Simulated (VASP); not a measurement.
# SiC (P6_3mc) in VASP: further runs, part 2 of 2

VASP 6.6.1. The steps go on from the part before.

## Step 4: Single point, LDA

The input, INCAR:

```
  PREC = Accurate
  ENCUT = 520
  EDIFF = 1E-6
  ISMEAR = 0
  SIGMA = 0.01
  LREAL = Auto
  LASPH = T
  NELM = 80
  ALGO = Normal
  ISIF = 2
  LWAVE = F
  LCHARG = F
  NBANDS = 86
```

The input, KPOINTS:

```
Automatic mesh
0
Gamma
  2 2 2
```

The input, POSCAR:

```
SiC
1.0
    6.1168435970     -0.0000000057      0.0000000000
   -3.0584217935      5.2973419489      0.0000000000
    0.0000000000      0.0000000000     10.0121483264
Si C
16 16
Direct
    0.3333333333      0.1666666667      0.9378414617
    0.3333333333      0.6666666667      0.9378414617
    0.8333333333      0.1666666667      0.9378414617
    0.8333333333      0.6666666667      0.9378414617
    0.1666666667      0.3333333333      0.4378414617
    0.1666666667      0.8333333333      0.4378414617
    0.6666666667      0.3333333333      0.4378414617
    0.6666666667      0.8333333333      0.4378414617
    0.0000000000      0.5000000000      0.6879005816
    0.0000000000      0.0000000000      0.6879005816
    0.5000000000      0.5000000000      0.6879005816
    0.5000000000      0.0000000000      0.6879005816
    0.0000000000      0.0000000000      0.1879005816
    0.0000000000      0.5000000000      0.1879005816
    0.5000000000      0.0000000000      0.1879005816
    0.5000000000      0.5000000000      0.1879005816
    0.3333333333      0.1666666667      0.7498077831
    0.3333333333      0.6666666667      0.7498077831
    0.8333333333      0.1666666667      0.7498077831
    0.8333333333      0.6666666667      0.7498077831
    0.1666666667      0.3333333333      0.2498077831
    0.1666666667      0.8333333333      0.2498077831
    0.6666666667      0.3333333333      0.2498077831
    0.6666666667      0.8333333333      0.2498077831
    0.5000000000      0.5000000000      0.5004491737
    0.5000000000      0.0000000000      0.5004491737
    0.0000000000      0.5000000000      0.5004491737
    0.0000000000      0.0000000000      0.5004491737
    0.0000000000      0.0000000000      0.0004491737
    0.0000000000      0.5000000000      0.0004491737
    0.5000000000      0.0000000000      0.0004491737
    0.5000000000      0.5000000000      0.0004491737
```

Potentials or basis: VASP PAW LDA potentials, release 64 (Si, C).

Launch:

```sh
> cat potpaw_LDA.64/Si/POTCAR potpaw_LDA.64/C/POTCAR > POTCAR
> mpirun -np 1 vasp_std > vasp.out
```

OUTCAR:

```text
PREC = Accurate
   ENCUT = 520
   EDIFF = 1E-6
   ISMEAR = 0
   LREAL = Auto
   LASPH = T
   NELM = 80
   ISIF = 2

 ion  position               nearest neighbor table
   1  0.333  0.167  0.938-  29 1.87  32 1.87  31 1.87  17 1.88   3 3.06   3 3.06   2 3.06   2 3.06
                             4 3.06   4 3.06  10 3.06  11 3.06  12 3.06  13 3.06  16 3.06  15 3.06
   2  0.333  0.667  0.938-  30 1.87  31 1.87  32 1.87  18 1.88   4 3.06   4 3.06   1 3.06   1 3.06
                             3 3.06   3 3.06   9 3.06  12 3.06  11 3.06  14 3.06  15 3.06  16 3.06
   3  0.833  0.167  0.938-  31 1.87  30 1.87  29 1.87  19 1.88   1 3.06   1 3.06   4 3.06   4 3.06
                             2 3.06   2 3.06  12 3.06   9 3.06  10 3.06  15 3.06  14 3.06  13 3.06
   4  0.833  0.667  0.938-  32 1.87  29 1.87  30 1.87  20 1.88   2 3.06   2 3.06   3 3.06   3 3.06
                             1 3.06   1 3.06  11 3.06  10 3.06   9 3.06  16 3.06  13 3.06  14 3.06
   5  0.167  0.333  0.438-  25 1.87  28 1.87  27 1.87  21 1.88   7 3.06   7 3.06   6 3.06   6 3.06
                             8 3.06   8 3.06  16 3.06  13 3.06  14 3.06  11 3.06  10 3.06   9 3.06
   6  0.167  0.833  0.438-  26 1.87  27 1.87  28 1.87  22 1.88   8 3.06   8 3.06   5 3.06   5 3.06
                             7 3.06   7 3.06  15 3.06  14 3.06  13 3.06  12 3.06   9 3.06  10 3.06
   7  0.667  0.333  0.438-  27 1.87  26 1.87  25 1.87  23 1.88   5 3.06   5 3.06   8 3.06   8 3.06
                             6 3.06   6 3.06  14 3.06  15 3.06  16 3.06   9 3.06  12 3.06  11 3.06
   8  0.667  0.833  0.438-  28 1.87  25 1.87  26 1.87  24 1.88   6 3.06   6 3.06   7 3.06   7 3.06
                             5 3.06   5 3.06  13 3.06  16 3.06  15 3.06  10 3.06  11 3.06  12 3.06
   9  0.000  0.500  0.688-  18 1.87  19 1.87  20 1.87  27 1.88  11 3.06  11 3.06  10 3.06  10 3.06
[... 38 lines left out ...]
 A1 = (   6.1168435970,  -0.0000000057,   0.0000000000)
 A2 = (  -3.0584217935,   5.2973419489,   0.0000000000)
 A3 = (   0.0000000000,   0.0000000000,  10.0121483264)

Analysis of symmetry for initial positions (statically):
=====================================================================
 Subroutine PRICEL returns following result:

  LATTYP: Found a hexagonal cell.
 ALAT       =     3.0584217985
 C/A-ratio  =     3.2736322803

  Lattice vectors:

 A1 = (   3.0584217985,  -0.0000000028,   0.0000000000)
 A2 = (  -1.5292108967,   2.6486709744,   0.0000000000)
 A3 = (   0.0000000000,   0.0000000000,  10.0121483264)
[... 162 lines left out ...]
  volume of cell :      324.42
 maximum number of plane-waves:      8750
 NGX is ok and might be reduce to    48

 number of electron     127.9999996 magnetization

 Free energy of the ion-electron system (eV)
  ---------------------------------------------------
  ext. energy  EPLUGINS =         0.00000000
  ---------------------------------------------------
  free energy    TOTEN  =      -265.27927499 eV

  energy without entropy =     -265.27927499  energy(sigma->0) =     -265.27927499

 E-fermi :   8.4508     XC(G=0): -11.6349

 val. band max:        8.3935544661   @ k =   0.0000   0.0000   0.0000
 cond. band min:      10.5385599988   @ k =   0.0000   0.0000   0.0000
 fundamental gap:      2.1450055327
 Fermi energy:         8.4507598453

 k-point     1 :       0.0000    0.0000    0.0000
  band No.  band energies     occupation
      1      -7.1761      2.00000
      2      -5.9736      2.00000
      3      -5.9354      2.00000
      4      -3.6391      2.00000
      5      -3.6391      2.00000
      6      -3.6391      2.00000
[... 305 lines left out ...]
     75      13.9407      0.00000
     76      13.9407      0.00000
 [bands above 76 left out]

------------------------ aborting loop because EDIFF is reached ----------------------------------------

  FORCE on cell =-STRESS in cart. coord.  units (eV):
  Direction    XX          YY          ZZ          XY          YZ          ZX
  --------------------------------------------------------------------------------------
  -------------------------------------------------------------------------------------
  Total        2.1504891      2.1504891     -0.6468117      0.0000000      0.0000000      0.0000000
  in kB       10.6202603     10.6202603     -3.1943005      0.0000000      0.0000000      0.0000000
  external PRESSURE =       6.0154067 kB  Pullay stress =       0.0000000 kB

 VOLUME and BASIS-vectors are now :
 -----------------------------------------------------------------------------
  energy-cutoff  :      520.00
  volume of cell :      324.42
      direct lattice vectors                 reciprocal lattice vectors
     6.116843597 -0.000000006  0.000000000     0.163483010  0.094386959  0.000000000
    -3.058421793  5.297341949  0.000000000     0.000000000  0.188773919  0.000000000
     0.000000000  0.000000000 10.012148326     0.000000000  0.000000000  0.099878664

 POSITION                                       TOTAL-FORCE (eV/Angst)
 -----------------------------------------------------------------------------------
      1.52921      0.88289      9.38981         0.000000     -0.000000      0.042363
      0.00000      3.53156      9.38981        -0.000000     -0.000000      0.042363
      4.58763      0.88289      9.38981        -0.000000     -0.000000      0.042363
      3.05842      3.53156      9.38981         0.000000     -0.000000      0.042363
      0.00000      1.76578      4.38373         0.000000      0.000000      0.042363
     -1.52921      4.41445      4.38373         0.000000      0.000000      0.042363
[... 24 lines left out ...]
      3.05842     -0.00000      0.00450         0.000000     -0.000000     -0.046174
      1.52921      2.64867      0.00450        -0.000000     -0.000000     -0.046174
 -----------------------------------------------------------------------------------
    total drift:                               -0.000000     -0.000000     -0.054783

  FREE ENERGIE OF THE ION-ELECTRON SYSTEM (eV)
  ---------------------------------------------------
  free  energy   TOTEN  =      -265.2792749866 eV

  energy  without entropy=     -265.2792749866  energy(sigma->0) =     -265.27927499
```

OSZICAR:

```text
N       E                     dE             d eps       ncg     rms          rms(c)
DAV:   1     0.352158088793E+03    0.35216E+03   -0.58968E+04   688   0.135E+03
DAV:   2    -0.259791905248E+03   -0.61195E+03   -0.57363E+03   864   0.232E+02
DAV:   3    -0.298643562878E+03   -0.38852E+02   -0.38480E+02   848   0.567E+01
DAV:   4    -0.299459584379E+03   -0.81602E+00   -0.81261E+00   824   0.920E+00
DAV:   5    -0.299482572558E+03   -0.22988E-01   -0.22957E-01   824   0.147E+00    0.373E+01
DAV:   6    -0.266819132596E+03    0.32663E+02   -0.10822E+02   764   0.247E+01    0.168E+01
DAV:   7    -0.265606310995E+03    0.12128E+01   -0.85762E+00   880   0.750E+00    0.685E+00
DAV:   8    -0.265317794478E+03    0.28852E+00   -0.56320E-01   764   0.201E+00    0.211E+00
DAV:   9    -0.265278863356E+03    0.38931E-01   -0.75414E-02   816   0.783E-01    0.276E-01
DAV:  10    -0.265279254219E+03   -0.39086E-03   -0.41693E-03   764   0.196E-01    0.139E-01
DAV:  11    -0.265279295238E+03   -0.41019E-04   -0.11800E-04   840   0.397E-02    0.518E-02
DAV:  12    -0.265279276383E+03    0.18855E-04   -0.25822E-05   788   0.135E-02    0.167E-02
DAV:  13    -0.265279274969E+03    0.14147E-05   -0.85390E-06   792   0.676E-03    0.337E-03
DAV:  14    -0.265279274987E+03   -0.17948E-07   -0.22090E-07   418   0.165E-03
   1 F= -.26527927E+03 E0= -.26527927E+03  d E =-.865286E-17
```

stdout:

```text
POSCAR found type information on POSCAR SiC
 POSCAR found :  2 types and      32 ions
 scaLAPACK will be used
 LDA part: xc-table for (Slater(with rela. corr.)+CA(PZ))
 , standard interpolation
 POSCAR, INCAR and KPOINTS ok, starting setup
 FFT: planning ... GRIDC
 FFT: planning ... GRID_SOFT
 FFT: planning ... GRID
 WAVECAR not read
 entering main loop
```

Wall time 2.8 min (1 thread of Intel Xeon (Emerald Rapids), shared host); peak memory 0.36 GiB.

What came out:

| Item | Value |
| --- | --- |
| Free energy | -265.2793 eV |
| Pressure | 0.6 GPa |
| Largest force | 0.046 eV/Å |
| Band gap on the k mesh | 2.15 eV |

Forces in eV/Å, atoms in the order of the input:
```
Si   0.000  0.000  0.042
Si   0.000  0.000  0.042
Si   0.000  0.000  0.042
Si   0.000  0.000  0.042
Si   0.000  0.000  0.042
Si   0.000  0.000  0.042
Si   0.000  0.000  0.042
Si   0.000  0.000  0.042
Si   0.000  0.000  0.040
Si   0.000  0.000  0.040
Si   0.000  0.000  0.040
Si   0.000  0.000  0.040
Si   0.000  0.000  0.040
Si   0.000  0.000  0.040
Si   0.000  0.000  0.040
Si   0.000  0.000  0.040
C    0.000  0.000 -0.036
C    0.000  0.000 -0.036
C    0.000  0.000 -0.036
C    0.000  0.000 -0.036
C    0.000  0.000 -0.036
C    0.000  0.000 -0.036
C    0.000  0.000 -0.036
C    0.000  0.000 -0.036
C    0.000  0.000 -0.046
C    0.000  0.000 -0.046
C    0.000  0.000 -0.046
C    0.000  0.000 -0.046
C    0.000  0.000 -0.046
C    0.000  0.000 -0.046
C    0.000  0.000 -0.046
C    0.000  0.000 -0.046
```

Caveat: the k points lie up to 0.59 Å⁻¹ apart. A k mesh can miss the band edges.

## Step 5: The runs side by side

| cell | k mesh | cutoff (eV) | smearing | gap on the mesh (eV) | pressure (GPa) |
| --- | --- | --- | --- | --- | --- |
| a = 3.058, b = 3.058, c = 10.012 Å, angles 90.0, 90.0, 120.0°, 8 atoms, atomic positions A | 12 × 12 × 4 | 600 | gaussian 0.02 eV | 2.17 | 0.2 |
| a = 3.058, b = 3.058, c = 10.012 Å, angles 90.0, 90.0, 120.0°, 8 atoms, atomic positions A | 12 × 12 × 4 | 600 | gaussian 0.01 eV | 2.17 | 0.2 |
| a = 6.117, b = 6.117, c = 10.012 Å, angles 90.0, 90.0, 120.0°, 32 atoms, atomic positions B | 2 × 2 × 2 | 520 | gaussian 0.01 eV | 2.15 | 0.6 |

Alike in all rows: task single point; level LDA; potentials or basis VASP PAW LDA potentials, release 64 (Si, C); no spin polarisation.

Caveats: some runs use coarse meshes.

Total energies depend on the potentials used, so only differences within one code and one set of settings carry meaning.
